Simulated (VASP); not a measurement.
A run of VASP 6.6.1 is set up as follows.

The input INCAR:

```
SYSTEM = CaS3
PREC     = Accurate       ! precision mode
ENCUT    = 500            ! plane-wave cutoff, eV
EDIFF    = 1E-6           ! SCF threshold, eV
ISMEAR   = 0              ! smearing method
SIGMA    = 0.1            ! smearing width, eV
LREAL    = .FALSE.        ! projectors in reciprocal space
LASPH    = .TRUE.         ! aspherical terms in the spheres
NELM     = 120            ! most SCF steps
ALGO     = Normal         ! electronic algorithm
ISIF     = 2              ! what is computed and relaxed
LWAVE    = .FALSE.        ! write WAVECAR
LCHARG   = .FALSE.        ! write CHGCAR
GGA      = PE             ! functional
IVDW     = 12             ! dispersion correction
NBANDS   = 22             ! bands
GGA_COMPAT= .FALSE.
```

File KPOINTS:

```
Automatic mesh
0
G
  10 10 14
  0 0 0
```

The input POSCAR:

```
CaS3
1.0
    4.6057849794      0.0000000000      0.0000000000
    0.0000000000      4.6057849794      0.0000000000
    0.0000000000      0.0000000000      3.5490412373
Ca S
1 3
Direct
    0.0000000000      0.0000000000      0.0000000000
    0.5000000000      0.5000000000      0.0000000000
    0.0000000000      0.5000000000      0.5000000000
    0.5000000000      0.0000000000      0.5000000000
```

Potentials or basis: VASP PAW PBE potentials, release 64 (Ca_sv, S).

Run with:

```bash
$ cat potpaw_PBE.64/Ca_sv/POTCAR potpaw_PBE.64/S/POTCAR > POTCAR
$ mpirun -np 1 vasp_std > vasp.out
```

Question: Predict the pressure.

Answer: -3.0 GPa.

Question: Predict the dispersion energy per atom.

Answer: -0.367 eV.

Question: Predict the band gap on the k mesh.

Answer: Zero (bands 14 and 15 overlap by 2.21 eV).

Caveat: three body term missing; the cell stands under tension.

Timing: the PBE+D3(BJ) single point behind this (4 atoms in its input) needed 3.2 min of wall time on one MPI rank of Intel Xeon 8481C. The host was shared with other jobs.
